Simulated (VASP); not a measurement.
A run of VASP 6.6.1:

INCAR

```
  ALGO = Normal
  EDIFF = 1E-6
  ENCUT = 520
  ISIF = 2
  ISMEAR = 0
  LASPH = True
  LCHARG = False
  LREAL = False
  LWAVE = False
  NBANDS = 27
  NELM = 100
  PREC = Accurate
  SIGMA = 0.01
```

Contents of KPOINTS:

```
k-points
0
Gamma
  12 12 12
```

POSCAR

```
InSe
1.0
    1.9866388012      1.1469864467      8.1318303717
   -1.9866388012      1.1469864467      8.1318303717
    0.0000000000     -2.2939728933      8.1318303717
In Se
2 2
Direct
    0.1123122770      0.1123122770      0.1123122770
   -0.0000935881     -0.0000935881     -0.0000935881
    0.6145945977      0.6145945977      0.6145945977
    0.8308847033      0.8308847033      0.8308847033
```

Potentials or basis: VASP PAW LDA potentials, release 64 (In_d, Se).

The run is started by

```sh
$ cat potpaw_LDA.64/In_d/POTCAR potpaw_LDA.64/Se/POTCAR > POTCAR
$ mpirun -np 1 vasp_std > vasp.out
```

Hardware: 1 thread of Intel(R) Xeon(R) Processor (Emerald Rapids), on a shared host.

Question: How long does it take, and how much memory?

Answer: Run time: 35 min on 1 thread of Intel(R) Xeon(R) Processor (Emerald Rapids) (shared host), peak memory 0.77 GiB. Counts: scf iterations 13, k points 189.
